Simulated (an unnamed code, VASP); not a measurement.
Ge in VASP and in the unnamed code

Contents of INCAR:

```
SYSTEM = Ge
  PREC = Accurate
  ENCUT = 520
  EDIFF = 1E-6
  ISMEAR = 0
  SIGMA = 0.15
  LREAL = .FALSE.
  LASPH = .TRUE.
  NELM = 80
  ALGO = Normal
  ISIF = 2
  LWAVE = .FALSE.
  LCHARG = .TRUE.
  GGA = PS
  LELF = .TRUE.
  LVHAR = .TRUE.
  NBANDS = 21
```

File KPOINTS:

```
regular mesh
0
G
  18 18 10
  0 0 0
```

The input POSCAR:

```
Ge
1.0
    1.4880529250     -2.5946896100      0.0000000000
    1.4880529250      2.5946896100      0.0000000000
    0.0000000000      0.0000000000      4.7275957900
Ge
2
Direct
    0.7821741359      0.2178258641      0.2500000000
    0.3334466300      0.6665533700      0.7500000000
```

Input for the unnamed code:

```yaml
crystal:
  lattice:
    - [1.488052925, -2.59468961, 0.0]
    - [1.488052925, 2.59468961, 0.0]
    - [0.0, 0.0, 4.72759579]
  atoms:
    - { symbol: Ge, position: [0.7821741359, 0.2178258641, 0.25] }
    - { symbol: Ge, position: [0.33344663, 0.66655337, 0.75] }
basis:
  ecutwfc: 420
kpoints:
  mp_grid: { grid: [18, 18, 10] }
hamiltonian:
  xc: pbesol
scf:
  occupations: { method: gaussian, width: 0.15 }
output:
  forces: true
  stress: true
  eigenvalues: true
```

Alike in both runs: task single point; functional PBEsol; k mesh 18 × 18 × 10; occupations gaussian, width 0.15 eV; no spin polarisation.

|  | VASP | unnamed code |
| --- | --- | --- |
| version | VASP 6.6.1 | unnamed code |
| potentials or method | VASP PAW PBE potentials, release 64 (Ge_d) | scalar-relativistic, plane waves, PAW |
| plane-wave cutoff (eV) | 520 | 420 |
| valence electrons in the cell | 28 | 28 |

|  | VASP | unnamed code | unnamed code less VASP |
| --- | --- | --- | --- |
| gap on the k mesh at the Fermi level (eV) | none | none | - |
| pressure (GPa) | 0.8 | 0.7 | -0.09 |
| traceless stress, the component that is largest in VASP (GPa) | -2.65 | -2.66 | -0.005 |
| rms of the force components (eV/Å) | 0.015 | 0.015 | +0.0001 |

VASP's potentials were made for PBE, not for PBEsol. Atom by atom the forces differ by 0.000 eV/Å (rms over components). A gap of «none» marks a metal or a gap that the smearing closes.

Time and hardware:

- unnamed code: 12 s of wall time on 1 thread of an Intel Xeon at 2.7 GHz, started by `dft run input.yaml --threads 1 --pin off --max-ram 2560MiB --backend cpu --events-out ev --progress --plain --runs-dir out`.

Each time is that of a single run on a host shared with other jobs, which can slow it. A time includes anything else that the run computed. The unnamed code was a development build.
